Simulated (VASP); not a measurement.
# SrCl2 in VASP: notebook

The runs below take SrCl2 through single point, with PBE+D3(BJ).

All numbers are computed with VASP 6.6.1; they aren't measurements. Logs are shortened: lines on timing, memory, paths and dates and some standing lists are left out, and cuts for length are marked.

## Step 1: The cell of the first run

The cell holds a slab with vacuum, 3 atoms: a = 4.000 Å, b = 4.000 Å, c = 32.000 Å, α = 90.00°, β = 90.00°, γ = 120.00°.

## Step 2: Single point, PBE+D3(BJ)

File INCAR:

```
ALGO = Normal ; DIPOL = 0.5 0.5 0.500
EDIFF = 1E-6 ; ENCUT = 400
GGA = PE ; GGA_COMPAT = False
IDIPOL = 3 ; ISIF = 2
ISMEAR = 0 ; IVDW = 12
LASPH = True ; LCHARG = False
LDIPOL = True ; LREAL = False
LWAVE = False ; NBANDS = 19
NELM = 120 ; NELMDL = -8
PREC = Accurate ; SIGMA = 0.1
```

File KPOINTS:

```
k-points
0
Gamma
  6 6 1
```

File POSCAR:

```
SrCl2
1.0
    3.9999912000      0.0000000000      0.0000000000
   -1.9999956000      3.4640939941      0.0000000000
    0.0000000000      0.0000000000     32.0000000000
Sr Cl
1 2
Direct
    0.0000000000      0.0000000000      0.5000000000
    0.3333333333      0.6666666667      0.5530099497
    0.6666666667      0.3333333333      0.4469900503
```

Potentials or basis: VASP PAW PBE potentials, release 64 (Sr_sv, Cl).

Command:

```sh
cat potpaw_PBE.64/Sr_sv/POTCAR potpaw_PBE.64/Cl/POTCAR > POTCAR
mpirun -np 1 vasp_std > vasp.out
```

OUTCAR:

```text
EDIFF = 1E-6
   ENCUT = 400
   GGA = PE
   ISIF = 2
   ISMEAR = 0
   IVDW = 12
   LASPH = True
   LREAL = False
   NELM = 120
   NELMDL = -8
   PREC = Accurate
 IVDW          = 12

 ion  position               nearest neighbor table
   1  0.000  0.000  0.500-   2 2.87   3 2.87   2 2.87   3 2.87   3 2.87   2 2.87
   2  0.333  0.667  0.553-   1 2.87   1 2.87   1 2.87
   3  0.667  0.333  0.447-   1 2.87   1 2.87   1 2.87

  LATTYP: Found a hexagonal cell.
 ALAT       =     3.9999912000
 C/A-ratio  =     8.0000176000

  Lattice vectors:

 A1 = (   3.9999912000,   0.0000000000,   0.0000000000)
 A2 = (  -1.9999956000,   3.4640939941,   0.0000000000)
 A3 = (   0.0000000000,   0.0000000000,  32.0000000000)

Analysis of symmetry for initial positions (statically):
=====================================================================
 Subroutine PRICEL returns:
 Original cell was already a primitive cell.

 Routine SETGRP: Setting up the symmetry group for a
 hexagonal supercell.

 Subroutine GETGRP returns: Found 12 space group operations
 (whereof 12 operations were pure point group operations)
 out of a pool of 24 trial point group operations.

The static configuration has the point symmetry D_3d.

Analysis of symmetry for dynamics (positions and initial velocities):
=====================================================================
 Subroutine PRICEL returns:
 Original cell was already a primitive cell.

 Routine SETGRP: Setting up the symmetry group for a
 hexagonal supercell.

 Subroutine GETGRP returns: Found 12 space group operations
 (whereof 12 operations were pure point group operations)
 out of a pool of 24 trial point group operations.

The dynamic configuration has the point symmetry D_3d.

 Subroutine INISYM returns: Found 12 space group operations
 (whereof 12 operations are pure point group operations),
 and found     1 'primitive' translations

----------------------------------------------------------------------------------------

                                     Primitive cell

  volume of cell :     443.4031

  direct lattice vectors                    reciprocal lattice vectors
     3.999991200  0.000000000  0.000000000     0.250000550  0.144337885  0.000000000
    -1.999995600  3.464093994  0.000000000     0.000000000  0.288675770  0.000000000
     0.000000000  0.000000000 32.000000000     0.000000000  0.000000000  0.031250000

  length of vectors
     3.999991200  3.999991200 32.000000000     0.288675770  0.288675770  0.031250000

  position of ions in fractional coordinates (direct lattice)
     0.000000000  0.000000000  0.500000000
     0.333333333  0.666666667  0.553009950
     0.666666667  0.333333333  0.446990050

  ion indices of the primitive-cell ions
   primitive index   ion index
                 1           1
                 2           2
                 3           3

----------------------------------------------------------------------------------------

 KPOINTS: k-points

Automatic generation of k-mesh.
 Grid dimensions read from file:
 generate k-points for:    6    6    1

 Generating k-lattice:

  Cartesian coordinates                     Fractional coordinates (reciprocal lattice)
     0.041666758  0.024056314  0.000000000     0.166666667 -0.000000000  0.000000000
     0.000000000  0.048112628  0.000000000     0.000000000  0.166666667  0.000000000
     0.000000000  0.000000000  0.031250000     0.000000000  0.000000000  1.000000000

  Length of vectors
     0.048112628  0.048112628  0.031250000

  Shift w.r.t. Gamma in fractional coordinates (k-lattice)
     0.000000000  0.000000000  0.000000000

 Subroutine IBZKPT returns following result:
 ===========================================

 Found      7 irreducible k-points:

 Following reciprocal coordinates:
            Coordinates               Weight
  0.000000  0.000000  0.000000      1.000000
  0.166667 -0.000000  0.000000      6.000000
  0.333333 -0.000000  0.000000      6.000000
  0.500000 -0.000000  0.000000      3.000000
  0.166667  0.166667  0.000000      6.000000
  0.333333  0.166667  0.000000     12.000000
  0.333333  0.333333  0.000000      2.000000
   k-points           NKPTS =      7   k-points in BZ     NKDIM =      7   number of bands    NBANDS=     19
   number of dos      NEDOS =    301   number of ions     NIONS =      3
   total plane-waves  NPLWV = 164640
   dimension x,y,z NGX =    28 NGY =   28 NGZ =  210
   dimension x,y,z NGXF=    56 NGYF=   56 NGZF=  420
   ions per type =               1   2
   NGX,Y,Z   is equivalent  to a cutoff of  11.64, 11.64, 10.91 a.u.
   NGXF,Y,Z  is equivalent  to a cutoff of  23.27, 23.27, 21.82 a.u.
 SYSTEM =  unknown system
   PREC   = accura    normal or accurate (medium, high low for compatibility)
   ISTART =      0    job   : 0-new  1-cont  2-samecut
   ICHARG =      2    charge: 1-file 2-atom 10-const
   ISPIN  =      1    spin polarized calculation?
   LNONCOLLINEAR =      F non collinear calculations
   LSORBIT =      F    spin-orbit coupling
   LASPH  =      T    aspherical Exc in radial PAW
   ENCUT  =  400.0 eV  29.40 Ry    5.42 a.u.   6.52  6.52 52.18*2*pi/ulx,y,z
   NELM   =    120;   NELMIN=  2; NELMDL= -8     # of ELM steps
   EDIFF  = 0.1E-05   stopping-criterion for ELM
   LREAL  =      F    real-space projection
   EDIFFG = 0.1E-04   stopping-criterion for IOM
   NSW    =      0    number of steps for IOM
   IBRION =     -1    ionic relax: 0-MD 1-quasi-New 2-CG
   NFREE  =      0    steps in history (QN), initial steepest desc. (CG)
   ISIF   =      2    stress and relaxation
   ISYM   =      2    0-nonsym 1-usesym 2-fastsym
   POTIM  = 0.5000    time-step for ionic-motion
   TEBEG  =    0.0;   TEEND  =   0.0 temperature during run
   PSTRESS=    0.0 pullay stress
   NELECT =      24.0000    total number of electrons
   NUPDOWN=      -1.0000    fix difference up-down
   EMIN   =  10.00;   EMAX   =-10.00  energy-range for DOS
   EFERMI =   0.00;   METHOD = LEGACY
   ISMEAR =     0;   SIGMA  =   0.10  broadening in eV -4-tet -1-fermi 0-gaus
   EFERMI_NEDOS =   21; number of points for ismear=-14 and -15
   IALGO  =     38    algorithm
   IMIX   =      4    mixing-type and parameters
     AMIX     =   0.40;   BMIX     =  1.00
     AMIX_MAG =   1.60;   BMIX_MAG =  1.00
  volume/ion in A,a.u.               =     147.80       997.41
  Fermi-wavevector in a.u.,A,eV,Ry     =   0.619269  1.170248  5.217746  0.383494
  Thomas-Fermi vector in A             =   1.678006
   LORBIT       =      0    0 simple, 1 ext, 2 COOP (PROOUT), +10 PAW based schemes
   GGA     = PE    functional components
   LHFCALC =     F    Hartree Fock is set to
   AEXX    =    0.0000 exact exchange contribution
   IVDW    =    12    specifies the selected vdW correction
   LEPSILON=     F    determine dielectric tensor
   LRPA    =     F    only Hartree local field effects (RPA)
 non-spin polarized calculation
 Gauss-broadening in eV      SIGMA  =   0.10
  energy-cutoff  :      400.00
  volume of cell :      443.40
 maximum number of plane-waves:      8181
 NGX is ok and might be reduce to    28
   NGX = 13   NGY = 13   NGZ =105

 dipolmoment           0.000000      0.000000      0.000000 electrons x Angstroem

 number of electron      24.0000003 magnetization

 dipolmoment           0.000000      0.000000     -0.000000 electrons x Angstroem

 Free energy of the ion-electron system (eV)
  ---------------------------------------------------
  ext. energy  EPLUGINS =         0.00000000
  ---------------------------------------------------
  free energy    TOTEN  =       -12.29088583 eV

  energy without entropy =      -12.29088583  energy(sigma->0) =      -12.29088583

 E-fermi :  -6.3245     XC(G=0):  -1.8931

 val. band max:       -6.8545549064   @ k =   0.0000   0.0000   0.0000
 cond. band min:      -1.5393558114   @ k =   0.5000  -0.0000   0.0000
 fundamental gap:      5.3151990950
 Fermi energy:        -6.3245368648

 k-point     1 :       0.0000    0.0000    0.0000
  band No.  band energies     occupation
      1     -39.0935      2.00000
      2     -21.5275      2.00000
      3     -21.0489      2.00000
      4     -21.0489      2.00000
      5     -19.3955      2.00000
      6     -18.7073      2.00000
[... 11 lines left out ...]
     18       1.3949      0.00000
     19       1.5240      0.00000

 k-point     2 :       0.1667   -0.0000    0.0000
  band No.  band energies     occupation
      1     -39.0864      2.00000
      2     -21.4480      2.00000
      3     -21.2458      2.00000
      4     -21.0708      2.00000
      5     -19.2034      2.00000
      6     -18.7980      2.00000
[... 11 lines left out ...]
     18       1.7291      0.00000
     19       1.8405      0.00000

 k-point     3 :       0.3333   -0.0000    0.0000
  band No.  band energies     occupation
      1     -39.0722      2.00000
      2     -21.5851      2.00000
      3     -21.2313      2.00000
      4     -21.1140      2.00000
      5     -19.1102      2.00000
      6     -18.7973      2.00000
[... 11 lines left out ...]
     18       2.2882      0.00000
     19       2.5729      0.00000

 k-point     4 :       0.5000   -0.0000    0.0000
  band No.  band energies     occupation
      1     -39.0650      2.00000
      2     -21.7176      2.00000
      3     -21.1353      2.00000
      4     -21.1170      2.00000
      5     -19.2243      2.00000
      6     -18.6775      2.00000
[... 11 lines left out ...]
     18       2.5437      0.00000
     19       3.0854      0.00000

 k-point     5 :       0.1667    0.1667    0.0000
  band No.  band energies     occupation
      1     -39.0757      2.00000
      2     -21.4629      2.00000
      3     -21.3278      2.00000
      4     -21.1204      2.00000
      5     -18.9808      2.00000
      6     -18.9291      2.00000
[... 11 lines left out ...]
     18       2.2385      0.00000
     19       2.3635      0.00000

 k-point     6 :       0.3333    0.1667    0.0000
  band No.  band energies     occupation
      1     -39.0651      2.00000
      2     -21.6285      2.00000
      3     -21.2628      2.00000
      4     -21.1195      2.00000
      5     -19.0831      2.00000
      6     -18.7804      2.00000
[... 11 lines left out ...]
     18       2.9736      0.00000
     19       3.1565      0.00000

 k-point     7 :       0.3333    0.3333    0.0000
  band No.  band energies     occupation
      1     -39.0615      2.00000
      2     -21.4890      2.00000
      3     -21.4890      2.00000
      4     -21.0895      2.00000
      5     -18.9133      2.00000
      6     -18.9133      2.00000
[... 11 lines left out ...]
     18       3.6685      0.00000
     19       3.7849      0.00000

------------------------ aborting loop because EDIFF is reached ----------------------------------------

 vacuum level on the upper side and lower side of the slab       (xc-potential included)        -0.006        -0.006

 Edisp (eV)   -0.44570

 E8    (eV) :    -0.2037

  FORCE on cell =-STRESS in cart. coord.  units (eV):
  Direction    XX          YY          ZZ          XY          YZ          ZX
  --------------------------------------------------------------------------------------
  -------------------------------------------------------------------------------------
  Total       2.14285     2.14285    -0.95746     0.00000     0.00000     0.00000
  in kB       7.74290     7.74290    -3.45964     0.00000     0.00000     0.00000
  external pressure =        4.01 kB  Pullay stress =        0.00 kB

 VOLUME and BASIS-vectors are now :
 -----------------------------------------------------------------------------
  energy-cutoff  :      400.00
  volume of cell :      443.40
      direct lattice vectors                 reciprocal lattice vectors
     3.999991200  0.000000000  0.000000000     0.250000550  0.144337885  0.000000000
    -1.999995600  3.464093994  0.000000000     0.000000000  0.288675770  0.000000000
     0.000000000  0.000000000 32.000000000     0.000000000  0.000000000  0.031250000

 POSITION                                       TOTAL-FORCE (eV/Angst)
 -----------------------------------------------------------------------------------
      0.00000      0.00000     16.00000         0.000000      0.000000      0.000000
     -0.00000      2.30940     17.69632        -0.000000      0.000000     -0.270110
      2.00000      1.15470     14.30368         0.000000     -0.000000      0.270110
 -----------------------------------------------------------------------------------
    total drift:                                0.000000     -0.000000      0.000000

  FREE ENERGIE OF THE ION-ELECTRON SYSTEM (eV)
  ---------------------------------------------------
  free  energy   TOTEN  =       -12.7365900182 eV

  energy  without entropy=      -12.7365900182  energy(sigma->0) =      -12.73659002

 vacuum level on the upper side and lower side of the slab         1.488         1.488
```

Wall time 3.6 min (1 thread of Intel Xeon 8481C, shared host); peak memory 0.42 GiB.

Results:

| Item | Value |
| --- | --- |
| Free energy | -12.7366 eV |
| Largest force | 0.270 eV/Å |
| Band gap on the k mesh | 5.32 eV (least direct gap 5.58 eV) |
| Dispersion energy per atom | -0.149 eV |

Forces on the atoms (eV/Å):
```
Sr   0.000  0.000  0.000
Cl   0.000  0.000 -0.270
Cl   0.000  0.000  0.270
```

Levels at points of the mesh, in eV from the valence-band top:
| k point | band 10 | band 11 | band 12 | band 13 | band 14 | band 15 |
| --- | --- | --- | --- | --- | --- | --- |
| (0.00, 0.00, 0.00) | -0.39 | 0.00 | 0.00 | 5.96 | 6.78 | 6.96 |
| (0.50, 0.00, 0.00) | -0.66 | -0.44 | -0.26 | 5.32 | 8.27 | 8.74 |

## Step 3: Single point, PBE+D3(BJ) (biaxial strain +0.020, then relaxed in part)

File INCAR:

```
PREC = Accurate
ENCUT = 400
EDIFF = 1E-6
ISMEAR = 0
SIGMA = 0.02
LREAL = F
LASPH = T
NELM = 120
ALGO = Normal
ISIF = 2
LWAVE = F
LCHARG = F
LDIPOL = T
IDIPOL = 3
DIPOL = 0.5 0.5 0.500
GGA = PE
IVDW = 12
NBANDS = 19
GGA_COMPAT = F
NELMDL = -8
```

File KPOINTS:

```
Automatic mesh
0
Gamma
  6 6 1
```

File POSCAR:

```
SrCl2
1.0
    4.4887248879      0.0000000000      0.0000000000
   -2.2443624439      3.8873497835      0.0000000000
    0.0000000000      0.0000000000     32.0000000000
Sr Cl
1 2
Direct
    0.0000000000      0.0000000000      0.5000000000
    0.3333333333      0.6666666667      0.5426032494
    0.6666666667      0.3333333333      0.4573967506
```

Potentials or basis: VASP PAW PBE potentials, release 64 (Sr_sv, Cl).

Command:

```sh
cat potpaw_PBE.64/Sr_sv/POTCAR potpaw_PBE.64/Cl/POTCAR > POTCAR
mpirun -np 1 vasp_std > vasp.out
```

It took 2.1 min on 1 thread of Intel Xeon 8481C, shared host; peak memory 0.43 GiB.

Results (log left out):

| Property | Result |
| --- | --- |
| Free energy | -13.0027 eV |
| Largest force | 0.020 eV/Å |
| Band gap on the k mesh | 5.71 eV (least direct gap 5.80 eV) |
| Dispersion energy per atom | -0.123 eV |

Forces on the atoms (eV/Å):
```
Sr   0.000  0.000  0.000
Cl   0.000  0.000  0.020
Cl   0.000  0.000 -0.020
```

Levels at points of the mesh, in eV from the valence-band top:
```
           k point  band 8  band 9  band 10  band 11  band 12  band 13  band 14  band 15  band 16  band 17
(0.00, 0.00, 0.00)   -1.03   -1.03    -0.18    -0.18    -0.09     5.71     6.87     6.87     7.04     7.73
(0.50, 0.00, 0.00)   -0.89   -0.69    -0.57    -0.31    -0.22     6.22     7.36     8.26     8.29     8.46
```

Caveat: the cell differs from its parent crystal (biaxial strain +0.020, then relaxed in part).

## Step 4: Single point, PBE+D3(BJ) (biaxial strain +0.070, then relaxed in part)

File INCAR:

```
SYSTEM = SrCl2
ALGO = Normal ; DIPOL = 0.5 0.5 0.500
EDIFF = 1E-6 ; ENCUT = 400
GGA = PE ; GGA_COMPAT = .FALSE.
IDIPOL = 3 ; ISIF = 2
ISMEAR = 0 ; IVDW = 12
LASPH = .TRUE. ; LCHARG = .TRUE.
LDIPOL = .TRUE. ; LELF = .TRUE.
LREAL = .FALSE. ; LVACPOTAV = .TRUE.
LVHAR = .TRUE. ; LWAVE = .FALSE.
NBANDS = 19 ; NELM = 120
NELMDL = -8 ; PREC = Accurate
SIGMA = 0.02
```

File KPOINTS:

```
k-points
0
G
  6 6 1
  0 0 0
```

File POSCAR:

```
SrCl2
1.0
    4.7087604216      0.0000000000      0.0000000000
   -2.3543802108      4.0779061454      0.0000000000
    0.0000000000      0.0000000000     32.0000000000
Sr Cl
1 2
Direct
    0.0000000000      0.0000000000      0.5000000000
    0.3333333333      0.6666666667      0.5387066426
    0.6666666667      0.3333333333      0.4612933574
```

Command:

```sh
cat potpaw_PBE.64/Sr_sv/POTCAR potpaw_PBE.64/Cl/POTCAR > POTCAR
mpirun -np 1 vasp_std > vasp.out
```

Run time: 2.3 min. Hardware: 1 thread of Intel Xeon 8481C, shared host; peak memory 0.47 GiB.

Results (log left out):

* Free energy: -12.8932 eV
* Largest force: 0.018 eV/Å
* Band gap on the k mesh: 5.33 eV (least direct gap 5.44 eV)
* Dispersion energy per atom: -0.114 eV
* Ionisation potential of the upper face: 7.54 eV

Forces in eV/Å, atoms in the order of the input:
```
Sr   0.000  0.000  0.000
Cl   0.000  0.000  0.018
Cl   0.000  0.000 -0.018
```

Levels at points of the mesh, in eV from the valence-band top:
```csv
k point,band 10,band 11,band 12,band 13,band 14,band 15
"(0.00, 0.00, 0.00)",-0.25,-0.25,-0.10,5.33,6.64,6.64
"(0.50, 0.00, 0.00)",-0.66,-0.22,-0.16,6.21,6.73,7.68
```

Caveat: the cell differs from its parent crystal (biaxial strain +0.070, then relaxed in part).

[end of part 1 of 2]
